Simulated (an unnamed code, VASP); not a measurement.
## Al4BSbP2: VASP beside the unnamed code

```xyz
8
Lattice="3.8275 0.0000 0.0000 -1.9137 3.3147 0.0000 0.0000 0.0000 13.4315" Properties=species:S:1:pos:R:3 pbc="T T T"
Al    0.0000    2.2098    6.2827
Al    0.0000    2.2098    0.3860
Al    1.9137    1.1049    3.0892
Al    1.9137    1.1049   10.5704
B     0.0000    2.2098    2.5100
Sb    0.0000    2.2098    9.0751
P     1.9137    1.1049    5.5777
P     1.9137    1.1049   12.8772
```

Alike in both runs: task relaxation of cell and atoms; functional PBE; k mesh 12 × 12 × 4; occupations gaussian, width 0.1 eV; no spin polarisation.

```csv
,VASP,unnamed code
version,VASP 6.6.1,unnamed code
potentials or method,"VASP PAW PBE potentials, release 64 (Al, B, Sb, P)","scalar-relativistic, plane waves, PAW"
plane-wave cutoff (eV),600,420
valence electrons in the cell,30,40
```

|  | VASP | unnamed code | unnamed code less VASP |
| --- | --- | --- | --- |
| gap on the k mesh at the Fermi level, each at its own relaxed structure (eV) | none | none | - |
| relaxed volume (Å³/atom) | 21.44 | 21.44 | +0.003 |
| relaxed length of the cell vector where the two differ most in proportion (Å) | 13.531 | 13.525 | -0.0065 |

A gap of «none» marks a metal or a gap that the smearing closes. VASP's potentials hold 30 valence electrons a cell and the unnamed code's 40, so a difference there can come from the potentials and not from the codes.

Neither program's run includes spin-orbit coupling.

Time and hardware:

- unnamed code: 125 s of wall time on 1 thread of an Intel Xeon 6975P-C (Granite Rapids), started by `dft run input.yaml --threads 1 --pin off --max-ram 2560MiB --backend cpu --events-out ev --progress --plain --runs-dir out`.

Each run was timed once on a host shared with other jobs, which can slow it. The unnamed code's time covers its whole relaxation, of 6 steps. The unnamed code was a development build. These times show the scale of the cost.
